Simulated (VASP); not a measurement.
# WS2 (Cm) in VASP: a series of runs

Runs on WS2. Level: PBEsol. Tasks: single point.

All numbers are computed with VASP 6.6.1; they aren't measurements. Logs are shortened: lines on timing, memory, paths and dates and some standing lists are left out, and cuts for length are marked.

### 1 The cell of the first run

The structure is monoclinic, space group Cm (No. 8). Conventional cell: a = 12.870 Å, b = 3.148 Å, c = 5.452 Å, α = 90.00°, β = 98.12°, γ = 90.00°. W (site symmetry m) has 6 S at 2.26 to 2.56 Å within 3.0 Å. W (site symmetry m) has 6 S at 2.24 to 2.54 Å within 3.0 Å. Within 3.5 Å of S (site symmetry m) lie 3 W at 2.51 to 2.54 Å and 8 S at 3.09 to 3.43 Å. Within 3.3 Å of S (site symmetry m) lie 3 W at 2.26 to 2.30 Å and 7 S at 3.09 to 3.24 Å. S (site symmetry m) has 3 W at 2.24 to 2.31 Å and 7 S at 3.04 to 3.29 Å within 3.3 Å. Within 3.5 Å of S (site symmetry m) lie 3 W at 2.50 to 2.56 Å and 8 S at 3.04 to 3.43 Å.

### 2 Single point, PBEsol (atoms displaced along a vibrational mode)

Input file INCAR:

```
  ALGO = Normal
  EDIFF = 1E-6
  ENCUT = 520
  GGA = PS
  ISIF = 2
  ISMEAR = 0
  LASPH = T
  LCHARG = F
  LREAL = F
  LWAVE = F
  NBANDS = 35
  NELM = 80
  PREC = Accurate
  SIGMA = 0.05
```

Input file KPOINTS:

```
k-points
0
Gamma
  10 6 10
```

Input file POSCAR:

```
WS2
1.0
   -3.1476068045      0.0000000000      0.0000000000
    0.0000000000      5.4518149077      0.0000000000
    1.5738034023     -0.9086358179     -6.3704647422
W S
2 4
Direct
    0.5019257244      0.5007354970      0.0038514488
    0.0000888166     -0.0000639834      0.0001776332
    0.8644719976      0.6136586155      0.7289439951
    0.3916389082      0.1383783531      0.7832778165
    0.1103915139      0.7166272768      0.2207830279
    0.6375830393      0.1993642410      0.2751660785
```

Potentials or basis: VASP PAW PBE potentials, release 64 (W_sv, S).

Launch:

```
$ cat potpaw_PBE.64/W_sv/POTCAR potpaw_PBE.64/S/POTCAR > POTCAR
$ mpirun -np 1 vasp_std > vasp.out
```

OUTCAR:

```text
EDIFF = 1E-6
   ENCUT = 520
   GGA = PS
   ISIF = 2
   ISMEAR = 0
   LASPH = T
   LREAL = F
   NELM = 80
   PREC = Accurate

 ion  position               nearest neighbor table
   1  0.502  0.501  0.004-   4 2.26   5 2.31   5 2.31   3 2.51   3 2.51   6 2.56   2 3.15   2 3.15
                             2 3.15   2 3.15
   2  0.000  1.000  0.000-   5 2.24   4 2.30   4 2.30   6 2.50   6 2.50   3 2.54   1 3.15   1 3.15
                             1 3.15   1 3.15
   3  0.864  0.614  0.729-   1 2.51   1 2.51   2 2.54
   4  0.392  0.138  0.783-   1 2.26   2 2.30   2 2.30
   5  0.110  0.717  0.221-   2 2.24   1 2.31   1 2.31
   6  0.638  0.199  0.275-   2 2.50   2 2.50   1 2.56

  LATTYP: Found a base centered monoclinic cell.
 ALAT       =    12.8698780229
 B/A-ratio  =     0.2445716112
 C/A-ratio  =     0.4236104568
 COS(beta)  =    -0.1412034856

  Lattice vectors:

 A1 = (   1.5738034023,  -0.9086358179,  -6.3704647422)
 A2 = (  -1.5738034022,  -0.9086358179,  -6.3704647422)
 A3 = (   0.0000000000,   5.4518149077,   0.0000000000)

Analysis of symmetry for initial positions (statically):
=====================================================================
 Subroutine PRICEL returns:
 Original cell was already a primitive cell.

 Routine SETGRP: Setting up the symmetry group for a
 base centered monoclinic supercell.

 Subroutine GETGRP returns: Found  2 space group operations
 (whereof  2 operations were pure point group operations)
 out of a pool of  4 trial point group operations.

The static configuration has the point symmetry C_1h.

Analysis of symmetry for dynamics (positions and initial velocities):
=====================================================================
 Subroutine PRICEL returns:
 Original cell was already a primitive cell.

 Routine SETGRP: Setting up the symmetry group for a
 base centered monoclinic supercell.

 Subroutine GETGRP returns: Found  2 space group operations
 (whereof  2 operations were pure point group operations)
 out of a pool of  4 trial point group operations.

The dynamic configuration has the point symmetry C_1h.

 Subroutine INISYM returns: Found  2 space group operations
 (whereof  2 operations are pure point group operations),
 and found     1 'primitive' translations

----------------------------------------------------------------------------------------

[... 96 lines left out ...]
   LSORBIT =      F    spin-orbit coupling
   LASPH  =      T    aspherical Exc in radial PAW
   ENCUT  =  520.0 eV  38.22 Ry    6.18 a.u.   5.85 10.14 12.32*2*pi/ulx,y,z
   NELM   =     80;   NELMIN=  2; NELMDL= -5     # of ELM steps
   EDIFF  = 0.1E-05   stopping-criterion for ELM
   LREAL  =      F    real-space projection
   EDIFFG = 0.1E-04   stopping-criterion for IOM
   NSW    =      0    number of steps for IOM
   IBRION =     -1    ionic relax: 0-MD 1-quasi-New 2-CG
   NFREE  =      0    steps in history (QN), initial steepest desc. (CG)
   ISIF   =      2    stress and relaxation
   ISYM   =      2    0-nonsym 1-usesym 2-fastsym
   POTIM  = 0.5000    time-step for ionic-motion
   TEBEG  =    0.0;   TEEND  =   0.0 temperature during run
   PSTRESS=    0.0 pullay stress
   NELECT =      52.0000    total number of electrons
   NUPDOWN=      -1.0000    fix difference up-down
   EMIN   =  10.00;   EMAX   =-10.00  energy-range for DOS
   EFERMI =   0.00;   METHOD = LEGACY
   ISMEAR =     0;   SIGMA  =   0.05  broadening in eV -4-tet -1-fermi 0-gaus
   EFERMI_NEDOS =   21; number of points for ismear=-14 and -15
   IALGO  =     38    algorithm
   IMIX   =      4    mixing-type and parameters
     AMIX     =   0.40;   BMIX     =  1.00
     AMIX_MAG =   1.60;   BMIX_MAG =  1.00
  volume/ion in A,a.u.               =      18.22       122.95
  Fermi-wavevector in a.u.,A,eV,Ry     =   1.277944  2.414963 22.220219  1.633140
  Thomas-Fermi vector in A             =   2.410515
   LORBIT       =      0    0 simple, 1 ext, 2 COOP (PROOUT), +10 PAW based schemes
   GGA     = PS    functional components
   LHFCALC =     F    Hartree Fock is set to
   AEXX    =    0.0000 exact exchange contribution
   IVDW    =     0    specifies the selected vdW correction
   LEPSILON=     F    determine dielectric tensor
   LRPA    =     F    only Hartree local field effects (RPA)
 non-spin polarized calculation
 Gauss-broadening in eV      SIGMA  =   0.05
  energy-cutoff  :      520.00
  volume of cell :      109.32
 maximum number of plane-waves:      2964
   NGX = 11   NGY = 21   NGZ = 25

 number of electron      52.0000001 magnetization

 Free energy of the ion-electron system (eV)
  ---------------------------------------------------
  ext. energy  EPLUGINS =         0.00000000
  ---------------------------------------------------
  free energy    TOTEN  =       -49.58699205 eV

  energy without entropy =      -49.58699205  energy(sigma->0) =      -49.58699205

 E-fermi :   7.2541     XC(G=0): -10.9045

 val. band max:        7.0299109178   @ k =   0.0000   0.0000   0.5000
 cond. band min:       7.9901521123   @ k =  -0.2000   0.5000   0.1000
 fundamental gap:      0.9602411945
 Fermi energy:         7.2540848147

 k-point     1 :       0.0000    0.0000    0.0000
  band No.  band energies     occupation
      1     -67.5265      2.00000
      2     -67.4896      2.00000
      3     -32.0170      2.00000
      4     -31.8071      2.00000
      5     -31.7523      2.00000
      6     -31.7187      2.00000
[... 901 lines left out ...]
     34      11.2216      0.00000
     35      13.4245      0.00000

 [... further k-points ...]
[... 5 lines left out ...]
  --------------------------------------------------------------------------------------
  -------------------------------------------------------------------------------------
  Total        1.9418567      3.2660607      1.4416820     -0.0000000      0.2812268     -0.0000000
  in kB       28.4600105     47.8676537     21.1294099     -0.0000000      4.1216826     -0.0000000
  external PRESSURE =      32.4856914 kB  Pullay stress =       0.0000000 kB

 VOLUME and BASIS-vectors are now :
 -----------------------------------------------------------------------------
  energy-cutoff  :      520.00
  volume of cell :      109.32
      direct lattice vectors                 reciprocal lattice vectors
    -3.147606805  0.000000000  0.000000000    -0.317701690  0.000000000 -0.078487209
     0.000000000  5.451814908  0.000000000     0.000000000  0.183425156 -0.026162403
     1.573803402 -0.908635818 -6.370464742     0.000000000  0.000000000 -0.156974419

 POSITION                                       TOTAL-FORCE (eV/Angst)
 -----------------------------------------------------------------------------------
     -1.57380      2.72642     -0.02454        -0.000000      0.400913      0.885191
      0.00000      5.45130     -0.00113         0.000000      0.530362     -0.771557
     -1.57380      2.68321     -4.64371         0.000000      0.492513     -1.968211
      0.00000      0.04270     -4.98984        -0.000000     -0.754937      2.904937
      0.00000      3.70631     -1.40649         0.000000     -1.403479     -2.977118
     -1.57380      0.83687     -1.75294        -0.000000      0.734628      1.926757
 -----------------------------------------------------------------------------------
    total drift:                                0.000012     -0.000161     -0.000046

  FREE ENERGIE OF THE ION-ELECTRON SYSTEM (eV)
  ---------------------------------------------------
  free  energy   TOTEN  =       -49.5869920498 eV

  energy  without entropy=      -49.5869920498  energy(sigma->0) =      -49.58699205
```

stdout:

```text
POSCAR found type information on POSCAR W S
 POSCAR found :  2 types and       6 ions
 scaLAPACK will be used
 -----------------------------------------------------------------------------
|                                                                             |
|                                                                             |
|     You enforced a specific xc type in the INCAR file but a different       |
|     I HOPE YOU KNOW WHAT YOU ARE DOING!                                     |
|                                                                             |
 -----------------------------------------------------------------------------

 LDA part: xc-table for (Slater+PW92), standard interpolation
 POSCAR, INCAR and KPOINTS ok, starting setup
 FFT: planning ... GRIDC
 FFT: planning ... GRID_SOFT
 FFT: planning ... GRID
 WAVECAR not read
 entering main loop
```

Run time: 12 min. Hardware: 1 thread of Intel Xeon 8481C, shared host; peak memory 0.59 GiB.

Results:

```
Free energy            : -49.5870 eV
Pressure               : 3.2 GPa
Largest force          : 3.291 eV/Å
Band gap on the k mesh : 0.96 eV (least direct gap 1.76 eV)
```

Forces on the atoms (eV/Å):
```
W    0.000  0.401  0.885
W    0.000  0.530 -0.772
S    0.000  0.493 -1.968
S    0.000 -0.755  2.905
S    0.000 -1.403 -2.977
S    0.000  0.735  1.927
```

Stress tensor (GPa, compression positive):
```
2.85 0.00 0.00
0.00 4.79 0.41
0.00 0.41 2.11
```

Caveat: the cell differs from its parent crystal (atoms displaced along a vibrational mode); the cell stands under pressure; the PAW data sets were made with another functional, which shifts forces and pressure a little; spin-orbit coupling is left out, which moves the levels of the heavy elements; this functional lacks dispersion, which binds layers or chains, so the pressure and a relaxed spacing across them are unreliable.

### 3 Single point, PBEsol (atoms displaced along a vibrational mode)

Input file INCAR:

```
SYSTEM = WS2
PREC = Accurate
ENCUT = 520
EDIFF = 1E-6
ISMEAR = 0
SIGMA = 0.05
LREAL = .FALSE.
LASPH = .TRUE.
NELM = 60
ALGO = Normal
ISIF = 2
LWAVE = .FALSE.
LCHARG = .FALSE.
GGA = PS
NBANDS = 35
```

Input file KPOINTS:

```
Automatic mesh
0
G
  10 6 10
  0 0 0
```

Input file POSCAR:

```
WS2
1.0
   -3.1476068045      0.0000000000      0.0000000000
    0.0000000000      5.4518149077      0.0000000000
    1.5738034023     -0.9086358179     -6.3704647422
W S
2 4
Direct
    0.5021094152      0.5008154450      0.0042188304
   -0.0000948742     -0.0001439314     -0.0001897484
    0.8617553065      0.6111866417      0.7235106130
    0.3943555993      0.1408503269      0.7887111986
    0.1076723614      0.7183535804      0.2153447228
    0.6403021918      0.1976379374      0.2806043836
```

Potentials or basis: VASP PAW PBE potentials, release 64 (W_sv, S).

Launch:

```
$ cat potpaw_PBE.64/W_sv/POTCAR potpaw_PBE.64/S/POTCAR > POTCAR
$ mpirun -np 1 vasp_std > vasp.out
```

Run time: 10 min. Hardware: 1 thread of Intel Xeon (Emerald Rapids), shared host; peak memory 0.59 GiB.

It converged, with:

```yaml
Free_energy: -49.1650 eV
Pressure: 4.6 GPa
Largest_force: 4.097 eV/Å
Band_gap_on_the_k_mesh: 0.86 eV (least direct gap 1.74 eV)
```

Forces on the atoms (eV/Å):
```
W    0.000  0.592  1.013
W    0.000  0.773 -0.844
S    0.000  0.566 -2.255
S    0.000 -0.952  3.570
S    0.000 -1.801 -3.680
S    0.000  0.822  2.196
```

Stress tensor (GPa, compression positive):
```
4.03 0.00 0.00
0.00 6.90 0.60
0.00 0.60 2.94
```

Levels at points of the mesh, in eV from the valence-band top:
| k point | band 22 | band 23 | band 24 | band 25 | band 26 | band 27 | band 28 | band 29 | band 30 | band 31 |
| --- | --- | --- | --- | --- | --- | --- | --- | --- | --- | --- |
| (0.00, 0.00, 0.00) | -2.45 | -2.04 | -1.52 | -1.48 | -0.82 | 1.77 | 2.08 | 2.12 | 2.25 | 2.35 |
| (0.50, 0.00, 0.00) | -3.68 | -2.60 | -2.49 | -1.41 | -1.35 | 1.45 | 1.72 | 2.26 | 2.60 | 2.85 |
| (0.00, 0.50, 0.00) | -2.19 | -2.16 | -2.14 | -1.35 | -1.17 | 1.05 | 1.35 | 1.77 | 1.92 | 2.85 |
| (0.50, 0.50, 0.00) | -2.61 | -1.94 | -1.79 | -1.59 | -1.48 | 2.15 | 2.18 | 2.25 | 2.40 | 3.10 |
| (0.00, 0.00, 0.50) | -2.65 | -2.37 | -1.62 | -1.60 | 0.00 | 1.97 | 2.07 | 2.10 | 2.17 | 2.21 |
| (0.00, 0.50, 0.50) | -2.56 | -2.20 | -2.12 | -1.39 | -1.28 | 1.64 | 1.70 | 1.75 | 1.87 | 2.62 |

Caveat: the cell differs from its parent crystal (atoms displaced along a vibrational mode); the cell stands under pressure; the PAW data sets were made with another functional, which shifts forces and pressure a little; spin-orbit coupling is left out, which moves the levels of the heavy elements. A k mesh can miss the band edges.
